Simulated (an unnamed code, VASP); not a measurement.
Two plane-wave programs on NiSb

```xyz
2
Lattice="0.0000 2.6341 2.6341 2.6341 0.0000 2.6341 2.6341 2.6341 0.0000" Properties=species:S:1:pos:R:3 pbc="T T T"
Ni    0.0000    0.0000    0.0000
Sb    3.9511    3.9511    3.9511
```

Alike in both runs: task relaxation of cell and atoms; functional PBE; k mesh 6 × 6 × 6; occupations gaussian, width 0.1 eV; no spin polarisation.

|  | VASP | unnamed code |
| --- | --- | --- |
| version | VASP 6.6.1 | unnamed code |
| potentials or method | VASP PAW PBE potentials, release 64 (Ni, Sb), cutoff 600 eV | scalar-relativistic, plane waves, PAW |
| valence electrons in the cell | 15 | 33 |

```tsv
	VASP	unnamed code	unnamed code less VASP
gap on the k mesh at the Fermi level, each at its own relaxed structure (eV)	none	none	-
relaxed volume (Å³/atom)	23.25	23.23	-0.017
relaxed length of the cell vector where the two differ most in proportion (Å)	4.036	4.035	-0.0010
```

A gap of «none» marks a metal or a gap that the smearing closes. VASP's potentials hold 15 valence electrons a cell and the unnamed code's 33, so a difference there can come from the potentials and not from the codes.

Neither program's run includes spin-orbit coupling. Noted on VASP's run: the volume moved by over 15 %.

Time and hardware:

|  | VASP | unnamed code |
| --- | --- | --- |
| wall time | not given | 16 s |
| run on | 1 core | 1 thread |
| processor | Intel Xeon 8259CL | Intel Xeon Platinum 8375C (Ice Lake) |
| launch command | `mpirun -np 1 vasp_std > vasp.out` | `dft run input.yaml --threads 1 --pin off --max-ram 2560MiB --backend cpu --events-out ev --progress --plain --runs-dir out` |

Each time is that of a single run on a shared host, so it is rough. The unnamed code's time covers its whole relaxation, of 7 steps. The unnamed code was a development build. These times show the scale of the cost.
